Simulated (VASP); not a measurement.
Te, 3 atoms in the cell. The structure is trigonal, space group P3_121 (No. 152). The conventional cell has a = 4.317 Å, b = 4.317 Å, c = 5.969 Å, α = 90.00°, β = 90.00°, γ = 120.00°. Te (site symmetry 2) has 6 Te at 2.91 to 3.35 Å within 3.8 Å. 

- Program: VASP 6.6.1
- Task: single point
- Functional: HSE06
- Potentials or basis: VASP PAW PBE potentials, release 64 (Te)
- Cutoff: 400 eV
- k mesh: 6 × 6 × 4
- Occupations: gaussian, width 0.1 eV
- Spin: no spin polarisation
- Dipole correction: no
- Grid for exact exchange (PRECFOCK): Normal
- Further INCAR settings: ALGO = Normal; EDIFF = 1e-06; NBANDS = 16
- Share of exact exchange: 0.25
- Screening parameter: 0.2079 1/Å

Potentials or basis: VASP PAW PBE potentials, release 64 (Te).

Command:

```bash
$ cat potpaw_PBE.64/Te/POTCAR > POTCAR
$ cp INCAR.step1 INCAR
$ mpirun -np 1 vasp_std > vasp.out
$ cp INCAR.step2 INCAR
$ mpirun -np 1 vasp_std > vasp.out
```

Hardware: 1 thread of Intel Xeon 8259CL, with other jobs on the host.

Question: How long does it take, and how much memory?

Answer: It took 68 min on 1 thread of Intel Xeon 8259CL, on a shared host, peak memory 0.31 GiB. Counts: k points 24.
